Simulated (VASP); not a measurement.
# Zr in VASP: single point with PBEsol+D4

Aim: the single point of Zr with PBEsol+D4.

Program: VASP 6.6.1. These are calculated values, not measurements. Logs are shortened: lines on timing, memory, paths and dates and some standing lists are left out, and cuts for length are marked.

## 1. The cell of the first run

The cell holds a slab with vacuum, 4 atoms: a = 3.125 Å, b = 3.125 Å, c = 27.657 Å, α = 90.00°, β = 90.00°, γ = 120.00°.

## 2. Single point, PBEsol+D4

File INCAR:

```
SYSTEM = Zr
  PREC = Accurate
  ENCUT = 400
  EDIFF = 1E-6
  ISMEAR = 1
  SIGMA = 0.1
  LREAL = .FALSE.
  LASPH = .TRUE.
  NELM = 120
  ALGO = Normal
  ISIF = 2
  LWAVE = .FALSE.
  LCHARG = .FALSE.
  LDIPOL = .TRUE.
  IDIPOL = 3
  DIPOL = 0.5 0.5 0.390
  GGA = PS
  IVDW = 13
  NBANDS = 32
  GGA_COMPAT = .FALSE.
  NELMDL = -8
```

File KPOINTS:

```
Automatic mesh
0
G
  18 18 1
  0 0 0
```

File POSCAR:

```
Zr
1.0
    3.1251708047      0.0000000000      0.0000000000
   -1.5625854024      2.7064773081      0.0000000000
    0.0000000000      0.0000000000     27.6569137865
Zr
4
Direct
    0.6666666667      0.3333333333      0.2531012699
    0.3333333333      0.6666666667      0.3411691974
    0.6666666667      0.3333333333      0.4365620969
    0.3333333333      0.6666666667      0.5299302962
```

Potentials or basis: VASP PAW PBE potentials, release 64 (Zr_sv).

Run with:

```bash
$ cat potpaw_PBE.64/Zr_sv/POTCAR > POTCAR
$ mpirun -np 1 vasp_std > vasp.out
```

OUTCAR:

```text
SYSTEM = Zr
   PREC = Accurate
   ENCUT = 400
   EDIFF = 1E-6
   ISMEAR = 1
   LREAL = .FALSE.
   LASPH = .TRUE.
   NELM = 120
   ISIF = 2
   GGA = PS
   IVDW = 13
   NELMDL = -8

 ion  position               nearest neighbor table
   1  0.667  0.333  0.253-   2 3.03   2 3.03   2 3.03
   2  0.333  0.667  0.341-   1 3.03   1 3.03   1 3.03   3 3.20   3 3.20   3 3.20
   3  0.667  0.333  0.437-   4 3.15   4 3.15   4 3.15   2 3.20   2 3.20   2 3.20
   4  0.333  0.667  0.530-   3 3.15   3 3.15   3 3.15

  LATTYP: Found a hexagonal cell.
 ALAT       =     3.1251708047
 C/A-ratio  =     8.8497287076

  Lattice vectors:

 A1 = (   3.1251708047,   0.0000000000,   0.0000000000)
 A2 = (  -1.5625854024,   2.7064773081,   0.0000000000)
 A3 = (   0.0000000000,   0.0000000000,  27.6569137865)

Analysis of symmetry for initial positions (statically):
=====================================================================
 Subroutine PRICEL returns:
 Original cell was already a primitive cell.

 Routine SETGRP: Setting up the symmetry group for a
 hexagonal supercell.

 Subroutine GETGRP returns: Found  6 space group operations
 (whereof  6 operations were pure point group operations)
 out of a pool of 24 trial point group operations.

The static configuration has the point symmetry C_3v.

Analysis of symmetry for dynamics (positions and initial velocities):
=====================================================================
 Subroutine PRICEL returns:
 Original cell was already a primitive cell.

 Routine SETGRP: Setting up the symmetry group for a
 hexagonal supercell.

 Subroutine GETGRP returns: Found  6 space group operations
 (whereof  6 operations were pure point group operations)
 out of a pool of 24 trial point group operations.

The dynamic configuration has the point symmetry C_3v.

 Subroutine INISYM returns: Found  6 space group operations
 (whereof  6 operations are pure point group operations),
 and found     1 'primitive' translations

----------------------------------------------------------------------------------------

                                     Primitive cell

  volume of cell :     233.9278

  direct lattice vectors                    reciprocal lattice vectors
     3.125170805  0.000000000  0.000000000     0.319982511  0.184741989  0.000000000
    -1.562585402  2.706477308  0.000000000     0.000000000  0.369483977  0.000000000
[... 95 lines left out ...]
   ISIF   =      2    stress and relaxation
   ISYM   =      2    0-nonsym 1-usesym 2-fastsym
   POTIM  = 0.5000    time-step for ionic-motion
   TEBEG  =    0.0;   TEEND  =   0.0 temperature during run
   PSTRESS=    0.0 pullay stress
   NELECT =      48.0000    total number of electrons
   NUPDOWN=      -1.0000    fix difference up-down
   EMIN   =  10.00;   EMAX   =-10.00  energy-range for DOS
   EFERMI =   0.00;   METHOD = LEGACY
   ISMEAR =     1;   SIGMA  =   0.10  broadening in eV -4-tet -1-fermi 0-gaus
   EFERMI_NEDOS =   21; number of points for ismear=-14 and -15
   IALGO  =     38    algorithm
   IMIX   =      4    mixing-type and parameters
     AMIX     =   0.40;   BMIX     =  1.00
     AMIX_MAG =   1.60;   BMIX_MAG =  1.00
  volume/ion in A,a.u.               =      58.48       394.66
  Fermi-wavevector in a.u.,A,eV,Ry     =   0.965594  1.824708 12.685692  0.932372
  Thomas-Fermi vector in A             =   2.095324
   LORBIT       =      0    0 simple, 1 ext, 2 COOP (PROOUT), +10 PAW based schemes
   GGA     = PS    functional components
   LHFCALC =     F    Hartree Fock is set to
   AEXX    =    0.0000 exact exchange contribution
   IVDW    =    13    specifies the selected vdW correction
   LEPSILON=     F    determine dielectric tensor
   LRPA    =     F    only Hartree local field effects (RPA)
 non-spin polarized calculation
 Methfessel and Paxton  Order N= 1 SIGMA  =   0.10
  energy-cutoff  :      400.00
  volume of cell :      233.93
 maximum number of plane-waves:      4277
   NGX = 11   NGY = 11   NGZ = 91

 dipolmoment           0.000000      0.000000     -0.000044 electrons x Angstroem

 number of electron      48.0000000 magnetization

 dipolmoment           0.000000      0.000000      0.000181 electrons x Angstroem

 Free energy of the ion-electron system (eV)
  ---------------------------------------------------
  ext. energy  EPLUGINS =         0.00000000
  ---------------------------------------------------
  free energy    TOTEN  =       -34.34648999 eV

  energy without entropy =      -34.34032138  energy(sigma->0) =      -34.34443378

 E-fermi :   0.9465     XC(G=0):  -5.0423

 val. band max:        0.9451077799   @ k =   0.3333   0.0556   0.0000
 cond. band min:       0.9562266876   @ k =   0.0556  -0.0000   0.0000
 fundamental gap:      0.0111189077
 Fermi energy:         0.9465289036

 k-point     1 :       0.0000    0.0000    0.0000
  band No.  band energies     occupation
      1     -47.8159      2.00000
      2     -47.7591      2.00000
      3     -47.4546      2.00000
      4     -47.3555      2.00000
      5     -26.2084      2.00000
      6     -26.0760      2.00000
[... 829 lines left out ...]
     31       3.9224      0.00000
     32       4.4785      0.00000

 [... further k-points ...]

------------------------ aborting loop because EDIFF is reached ----------------------------------------

 vacuum level on the upper side and lower side of the slab       (xc-potential included)        -0.218        -0.224

  DFT-D4 for vdW energy calculation

  Edisp (eV):   -0.36794

  FORCE on cell =-STRESS in cart. coord.  units (eV):
  Direction    XX          YY          ZZ          XY          YZ          ZX
  --------------------------------------------------------------------------------------
  -------------------------------------------------------------------------------------
  Total      -0.43500    -0.43500    -0.86678     0.00000     0.00000    -0.00000
  in kB      -2.97930    -2.97930    -5.93663     0.00000     0.00000    -0.00000
  external pressure =       -3.97 kB  Pullay stress =        0.00 kB

 VOLUME and BASIS-vectors are now :
 -----------------------------------------------------------------------------
  energy-cutoff  :      400.00
  volume of cell :      233.93
      direct lattice vectors                 reciprocal lattice vectors
     3.125170805  0.000000000  0.000000000     0.319982511  0.184741989  0.000000000
    -1.562585402  2.706477308  0.000000000     0.000000000  0.369483977  0.000000000
     0.000000000  0.000000000 27.656913786     0.000000000  0.000000000  0.036157324

 POSITION                                       TOTAL-FORCE (eV/Angst)
 -----------------------------------------------------------------------------------
      1.56259      0.90216      7.00000         0.000000     -0.000000     -0.101675
     -0.00000      1.80432      9.43569         0.000000      0.000000      0.075326
      1.56259      0.90216     12.07396        -0.000000     -0.000000      0.420599
     -0.00000      1.80432     14.65624        -0.000000      0.000000     -0.394251
 -----------------------------------------------------------------------------------
    total drift:                               -0.000000      0.000000     -0.000082

  FREE ENERGIE OF THE ION-ELECTRON SYSTEM (eV)
  ---------------------------------------------------
  free  energy   TOTEN  =       -34.7144259773 eV

  energy  without entropy=      -34.7082573696  energy(sigma->0) =      -34.71236977

 vacuum level on the upper side and lower side of the slab         5.077         5.066
```

It used 460 s of CPU time on 1 thread of Intel Xeon 8481C, on a shared host.

What came out:

* Free energy: -34.7144 eV
* Largest force: 0.421 eV/Å
* Band gap on the k mesh: zero (bands 24 and 25 overlap by 1.07 eV)
* Dispersion energy per atom: -0.092 eV

Forces in eV/Å, atoms in the order of the input:
```
Zr   0.000  0.000 -0.102
Zr   0.000  0.000  0.075
Zr   0.000  0.000  0.421
Zr   0.000  0.000 -0.394
```

Caveat: the PAW data sets were made with another functional, which shifts forces and pressure a little.
